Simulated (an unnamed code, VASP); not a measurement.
Mg2C3: VASP beside the unnamed code

```xyz
5
Lattice="2.3870 -2.3392 0.0814 2.3870 2.3396 -0.0941 -1.2254 -0.1822 4.8584" Properties=species:S:1:pos:R:3 pbc="T T T"
Mg    3.6154   -0.0358    0.9538
Mg   -0.0667   -0.1459    3.8919
C     1.1317   -0.0475    1.2664
C     2.4170   -0.1342    3.5793
C     1.7743   -0.0909    2.4229
```

Change from the starting cell: strain -0.0750 x Voigt [0, 0, 0, 1, 0, 0], atoms carried along.

Alike in both runs: task single point; functional r2SCAN; k mesh 8 × 8 × 6; occupations gaussian, width 0.05 eV; no spin polarisation.

```csv
,VASP,unnamed code
version,VASP 6.6.1,unnamed code
potentials or method,"VASP PAW PBE potentials, release 64 (Mg_sv, C)","scalar-relativistic, plane waves, PAW"
plane-wave cutoff (eV),750,500
valence electrons in the cell,32,32
```

```tsv
	VASP	unnamed code	unnamed code less VASP
gap on the k mesh at the Fermi level (eV)	1.72	1.71	-0.006
least direct gap on the mesh (eV)	2.39	2.38	-0.009
rms of the force components (eV/Å)	0.082	0.080	-0.0021
```

VASP's potentials were made for PBE, not for r2SCAN. Atom by atom the forces differ by 0.023 eV/Å (rms over components). The functional is the same, so the differences come from potentials, cutoffs and numerics.

Cost of the runs:

|  | VASP | unnamed code |
| --- | --- | --- |
| wall time | not given | 21 s |
| run on | 1 core | 1 thread |
| processor | AMD EPYC 9R45 (Zen 5) | Arm Neoverse V2 |
| launch command | `mpirun -np 1 vasp_std > vasp.out` | `dft run input.yaml --threads 1 --pin off --max-ram 2560MiB --backend cpu --events-out ev --progress --plain --runs-dir out` |

Each time is that of a single run on a host shared with other jobs, which can slow it. A run may also have computed things that aren't shown. The unnamed code was a development build. These times show the scale of the cost.
